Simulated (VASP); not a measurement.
# Cd2HgTe3 (P1) in VASP: single point with PBE

Aim: the single point of Cd2HgTe3 with PBE.

Program: VASP 6.6.1. These are calculated values, not measurements. Logs are shortened: lines on timing, memory, paths and dates and some standing lists are left out, and cuts for length are marked.

### Step 1. The cell of the first run

The typed cell holds 24 atoms: a = 9.359 Å, b = 9.356 Å, c = 11.417 Å, α = 90.64°, β = 89.38°, γ = 119.04°.

### Step 2. Single point, PBE

Contents of INCAR:

```
SYSTEM = Cd2HgTe3
  ALGO = Normal
  EDIFF = 1E-6
  ENCUT = 520
  GGA = PE
  ISIF = 2
  ISMEAR = 0
  LASPH = .True.
  LCHARG = .False.
  LREAL = Auto
  LUSENCCL = .False.
  LWAVE = .False.
  NBANDS = 126
  NELM = 80
  PREC = Accurate
  SIGMA = 0.02
```

Contents of KPOINTS:

```
k-points
0
Gamma
  4 4 3
  0 0 0
```

Contents of POSCAR:

```
Cd2HgTe3
1.0
   -6.6788050000     -6.5556000000      0.0356340000
   -0.0333210000      6.5532870000      6.6771270000
   -6.6196860000      6.5321140000     -6.6226330000
Cd Te Hg
8 12 4
Direct
    0.5000897354      0.9997608785      0.9989263619
    0.0028206398      0.0002798978      0.0011493541
    0.8339329386      0.1650134029      0.6686535376
    0.6699964589      0.3339424748      0.3342524643
    0.1660383440      0.3332088031      0.3330059003
    0.4996142972      0.4970821344      0.0013048723
    0.3343769857      0.6658912321      0.6685974311
    0.1655737377      0.8296867402      0.3343860708
    0.3334931284      0.1663674011      0.9171221740
    0.8334779568      0.1646314413      0.9189247200
    0.6682792499      0.3326621016      0.5847881369
    0.1649765492      0.3347550134      0.5842930024
    0.4992875426      0.4974480917      0.2523648104
    0.0001195560      0.4993949974      0.2501894437
    0.3351305541      0.6662276931      0.9189672444
    0.8310106716      0.6685787141      0.9175498229
    0.6642373715      0.8346821373      0.5824784056
    0.1669926046      0.8317688798      0.5848626425
    0.4974885759      0.0017852765      0.2507215818
    0.0021769894      0.0001572347      0.2520389560
    0.3332643455      0.1671845414      0.6634291669
    0.9989526864      0.5011003757      0.9964148693
    0.8316560069      0.6682724577      0.6650453241
    0.6662563092      0.8339656675      0.3288589625
```

Potentials or basis: VASP PAW PBE potentials, release 64 (Cd, Te, Hg).

Run with:

```sh
$ cat potpaw_PBE.64/Cd/POTCAR potpaw_PBE.64/Te/POTCAR potpaw_PBE.64/Hg/POTCAR > POTCAR
$ mpirun -np 1 vasp_std > vasp.out
```

OUTCAR:

```text
SYSTEM = Cd2HgTe3
   EDIFF = 1E-6
   ENCUT = 520
   GGA = PE
   ISIF = 2
   ISMEAR = 0
   LASPH = .True.
   LREAL = Auto
   NELM = 80
   PREC = Accurate

 ion  position               nearest neighbor table
   1  0.500  1.000  0.999-   9 2.86  15 2.87  10 2.87  19 2.87
   2  0.003  0.000  0.001-  10 2.86  20 2.86   9 2.87  16 2.87
   3  0.834  0.165  0.669-  10 2.86  11 2.86  12 2.87  17 2.87
   4  0.670  0.334  0.334-  11 2.86  14 2.86  13 2.86  19 2.88
   5  0.166  0.333  0.333-  14 2.85  12 2.87  20 2.87  13 2.87
   6  0.500  0.497  0.001-  15 2.86   9 2.87  13 2.87  16 2.87
[... 16 lines left out ...]
  23  0.832  0.668  0.665-  17 2.86  16 2.88  18 2.89  11 2.89
  24  0.666  0.834  0.329-  19 2.87  20 2.88  13 2.88  17 2.90

  LATTYP: Found a triclinic cell.
 ALAT       =     9.3557846153
 B/A-ratio  =     1.0146480832
 C/A-ratio  =     1.2203151716
 COS(alpha) =     0.0003607206
 COS(beta)  =     0.0111666785
 COS(gamma) =     0.5070262717

  Lattice vectors:

 A1 = (  -0.0333210000,   6.5532870000,   6.6771270000)
 A2 = (  -6.7121260000,  -0.0023130000,   6.7127610000)
 A3 = (   6.6196860000,  -6.5321140000,   6.6226330000)

Analysis of symmetry for initial positions (statically):
=====================================================================
 Subroutine PRICEL returns:
 Original cell was already a primitive cell.

 Routine SETGRP: Setting up the symmetry group for a
 triclinic supercell.

 Subroutine GETGRP returns: Found  1 space group operations
 (whereof  1 operations were pure point group operations)
 out of a pool of  2 trial point group operations.

The static configuration has the point symmetry C_1 .

Analysis of symmetry for dynamics (positions and initial velocities):
=====================================================================
 Subroutine PRICEL returns:
 Original cell was already a primitive cell.

 Routine SETGRP: Setting up the symmetry group for a
 triclinic supercell.

 Subroutine GETGRP returns: Found  1 space group operations
 (whereof  1 operations were pure point group operations)
 out of a pool of  2 trial point group operations.

The dynamic configuration has the point symmetry C_1 .

 Subroutine INISYM returns: Found  1 space group operations
 (whereof  1 operations are pure point group operations),
 and found     1 'primitive' translations

----------------------------------------------------------------------------------------

                                     Primitive cell

  volume of cell :     873.9068

[... 139 lines left out ...]
   ISYM   =      2    0-nonsym 1-usesym 2-fastsym
   POTIM  = 0.5000    time-step for ionic-motion
   TEBEG  =    0.0;   TEEND  =   0.0 temperature during run
   PSTRESS=    0.0 pullay stress
   NELECT =     216.0000    total number of electrons
   NUPDOWN=      -1.0000    fix difference up-down
   EMIN   =  10.00;   EMAX   =-10.00  energy-range for DOS
   EFERMI =   0.00;   METHOD = LEGACY
   ISMEAR =     0;   SIGMA  =   0.02  broadening in eV -4-tet -1-fermi 0-gaus
   EFERMI_NEDOS =   21; number of points for ismear=-14 and -15
   IALGO  =     38    algorithm
   IMIX   =      4    mixing-type and parameters
     AMIX     =   0.40;   BMIX     =  1.00
     AMIX_MAG =   1.60;   BMIX_MAG =  1.00
  volume/ion in A,a.u.               =      36.41       245.73
  Fermi-wavevector in a.u.,A,eV,Ry     =   1.027396  1.941496 14.361518  1.055542
  Thomas-Fermi vector in A             =   2.161338
   LORBIT       =      0    0 simple, 1 ext, 2 COOP (PROOUT), +10 PAW based schemes
   GGA     = PE    functional components
   LHFCALC =     F    Hartree Fock is set to
   AEXX    =    0.0000 exact exchange contribution
   IVDW    =     0    specifies the selected vdW correction
   LEPSILON=     F    determine dielectric tensor
   LRPA    =     F    only Hartree local field effects (RPA)
 non-spin polarized calculation
 Gauss-broadening in eV      SIGMA  =   0.02
  energy-cutoff  :      520.00
  volume of cell :      873.91
 maximum number of plane-waves:     23569
 NGX is ok and might be reduce to    70

 number of electron     216.0000009 magnetization

 Free energy of the ion-electron system (eV)
  ---------------------------------------------------
  ext. energy  EPLUGINS =         0.00000000
  ---------------------------------------------------
  free energy    TOTEN  =       -53.00634890 eV

  energy without entropy =      -53.00623789  energy(sigma->0) =      -53.00629340

 E-fermi :   1.9926     XC(G=0):  -8.3266

 val. band max:        1.9683657232   @ k =   0.0000   0.0000   0.0000
 cond. band min:       2.0166498782   @ k =   0.0000   0.0000   0.0000
 fundamental gap:      0.0482841550
 Fermi energy:         1.9925639517

 k-point     1 :       0.0000    0.0000    0.0000
  band No.  band energies     occupation
      1      -9.0871      2.00000
      2      -8.8052      2.00000
      3      -8.7935      2.00000
      4      -8.6924      2.00000
      5      -8.6782      2.00000
      6      -8.6640      2.00000
[... 2941 lines left out ...]
    119       5.0438      0.00000
    120       5.2731      0.00000

 [... further k-points ...]

 [bands above 120 left out]

------------------------ aborting loop because EDIFF is reached ----------------------------------------

  FORCE on cell =-STRESS in cart. coord.  units (eV):
  Direction    XX          YY          ZZ          XY          YZ          ZX
  --------------------------------------------------------------------------------------
  -------------------------------------------------------------------------------------
  Total       -0.0090230      1.4504173     -0.0211099     -0.0334580      0.0088416      1.1811493
  in kB       -0.0165423      2.6591231     -0.0387018     -0.0613403      0.0162097      2.1654606
  external PRESSURE =       0.8679597 kB  Pullay stress =       0.0000000 kB

 VOLUME and BASIS-vectors are now :
 -----------------------------------------------------------------------------
  energy-cutoff  :      520.00
  volume of cell :      873.91
      direct lattice vectors                 reciprocal lattice vectors
    -6.678805000 -6.555600000  0.035634000    -0.099570999 -0.050830545  0.049390905
    -0.033321000  6.553287000  6.677127000    -0.049413243  0.050883186  0.099578963
    -6.619686000  6.532114000 -6.622633000    -0.050355593  0.051028375 -0.050333247

 POSITION                                       TOTAL-FORCE (eV/Angst)
 -----------------------------------------------------------------------------------
     -9.98589      9.79843      0.07783        -0.028988      0.012333     -0.029293
     -0.02646     -0.00915     -0.00564        -0.016224     -0.000341     -0.016801
    -10.00145     -0.01783     -3.29672         0.005925     -0.011496     -0.004923
     -6.69855     -0.02043      0.04002         0.009494      0.004055     -0.023790
     -3.32444      3.27036      0.02542        -0.032652     -0.010719     -0.024956
     -3.36203     -0.00923      3.32824        -0.021135      0.005860     -0.024651
[... 16 lines left out ...]
     -9.97913      3.27153      0.08742        -0.001692     -0.011850     -0.006063
     -6.65453      3.24565      3.41432        -0.008974      0.016907     -0.018032
 -----------------------------------------------------------------------------------
    total drift:                               -0.024691     -0.000790     -0.014360

  FREE ENERGIE OF THE ION-ELECTRON SYSTEM (eV)
  ---------------------------------------------------
  free  energy   TOTEN  =       -53.0063489015 eV

  energy  without entropy=      -53.0062378948  energy(sigma->0) =      -53.00629340
```

OSZICAR:

```text
N       E                     dE             d eps       ncg     rms          rms(c)
DAV:   1     0.145377440404E+04    0.14538E+04   -0.94551E+04  6552   0.148E+03
DAV:   2     0.473663272937E+02   -0.14064E+04   -0.13671E+04  7236   0.341E+02
DAV:   3    -0.535175030692E+02   -0.10088E+03   -0.10005E+03  7432   0.872E+01
DAV:   4    -0.556463521238E+02   -0.21288E+01   -0.21220E+01  7692   0.111E+01
DAV:   5    -0.556787688057E+02   -0.32417E-01   -0.32403E-01  7496   0.148E+00    0.185E+01
DAV:   6    -0.530904126137E+02    0.25884E+01   -0.66297E+00  7196   0.113E+01    0.152E+01
DAV:   7    -0.530165440813E+02    0.73869E-01   -0.26788E+00  6978   0.368E+00    0.573E+00
DAV:   8    -0.530048548974E+02    0.11689E-01   -0.24057E-01  6902   0.222E+00    0.211E+00
DAV:   9    -0.530068303177E+02   -0.19754E-02   -0.26467E-02  6908   0.706E-01    0.754E-01
DAV:  10    -0.530060269590E+02    0.80336E-03   -0.56429E-03  7238   0.263E-01    0.295E-01
DAV:  11    -0.530062263907E+02   -0.19943E-03   -0.29081E-03  6920   0.187E-01    0.665E-02
DAV:  12    -0.530062926802E+02   -0.66289E-04   -0.29795E-04  6932   0.664E-02    0.517E-02
DAV:  13    -0.530063149494E+02   -0.22269E-04   -0.31038E-05  6948   0.176E-02    0.234E-02
DAV:  14    -0.530063471954E+02   -0.32246E-04   -0.57172E-05  6816   0.160E-02    0.619E-03
DAV:  15    -0.530063487220E+02   -0.15266E-05   -0.13824E-06  4760   0.464E-03    0.315E-03
DAV:  16    -0.530063489015E+02   -0.17949E-06   -0.18181E-06  4660   0.346E-03
   1 F= -.53006349E+02 E0= -.53006293E+02  d E =-.111007E-03
```

stdout:

```text
Offloading initialized ...    1 GPUs detected
 POSCAR found type information on POSCAR CdTeHg
 POSCAR found :  3 types and      24 ions
 scaLAPACK will be used selectively (only on CPU)
 LDA part: xc-table for (Slater+PW92), standard interpolation
 POSCAR, INCAR and KPOINTS ok, starting setup
 FFT: planning ... GRIDC
 FFT: planning ... GRID_SOFT
 FFT: planning ... GRID
 WAVECAR not read
 entering main loop
```

Wall time 2.5 min (1 × NVIDIA H100 80GB with 1 thread of Intel Xeon 8481C, shared host); peak memory 2.6 GiB.

What came out:

```yaml
Free_energy: -53.0063 eV
Pressure: 0.1 GPa
Largest_force: 0.043 eV/Å
Band_gap_on_the_k_mesh: 0.05 eV
```

Forces in eV/Å, atoms in the order of the input:
```
Cd  -0.029  0.012 -0.029
Cd  -0.016  0.000 -0.017
Cd   0.006 -0.011 -0.005
Cd   0.009  0.004 -0.024
Cd  -0.033 -0.011 -0.025
Cd  -0.021  0.006 -0.025
Cd  -0.002 -0.006 -0.002
Cd  -0.023  0.000  0.004
Te   0.019 -0.009  0.018
Te   0.020  0.013  0.024
Te   0.004  0.022  0.023
Te   0.013 -0.009  0.006
Te   0.016 -0.003  0.037
Te   0.023  0.004  0.023
Te   0.031  0.012  0.026
Te  -0.010 -0.016 -0.005
Te  -0.018 -0.013  0.002
Te   0.021  0.021  0.004
Te   0.010 -0.035  0.019
Te   0.030  0.004  0.013
Hg  -0.021  0.000 -0.022
Hg  -0.018  0.009 -0.020
Hg  -0.002 -0.012 -0.006
Hg  -0.009  0.017 -0.018
```

Stress tensor (GPa, compression positive):
```
 0.00 -0.01  0.22
-0.01  0.27  0.00
 0.22  0.00  0.00
```

Levels at points of the mesh, in eV from the valence-band top:
| k point | band 104 | band 105 | band 106 | band 107 | band 108 | band 109 | band 110 | band 111 | band 112 | band 113 |
| --- | --- | --- | --- | --- | --- | --- | --- | --- | --- | --- |
| (0.00, 0.00, 0.00) | -0.59 | -0.55 | -0.06 | -0.02 | 0.00 | 0.05 | 1.23 | 1.32 | 1.93 | 2.07 |
| (0.50, 0.00, 0.00) | -0.71 | -0.58 | -0.53 | -0.51 | -0.47 | 1.67 | 1.77 | 2.18 | 2.26 | 2.54 |
| (0.00, 0.50, 0.00) | -0.71 | -0.58 | -0.53 | -0.51 | -0.47 | 1.66 | 1.77 | 2.18 | 2.26 | 2.54 |
| (0.50, 0.50, 0.00) | -0.73 | -0.66 | -0.59 | -0.50 | -0.45 | 1.63 | 1.75 | 2.16 | 2.45 | 2.49 |

Caveat: spin-orbit coupling is left out, which moves the levels of the heavy elements.
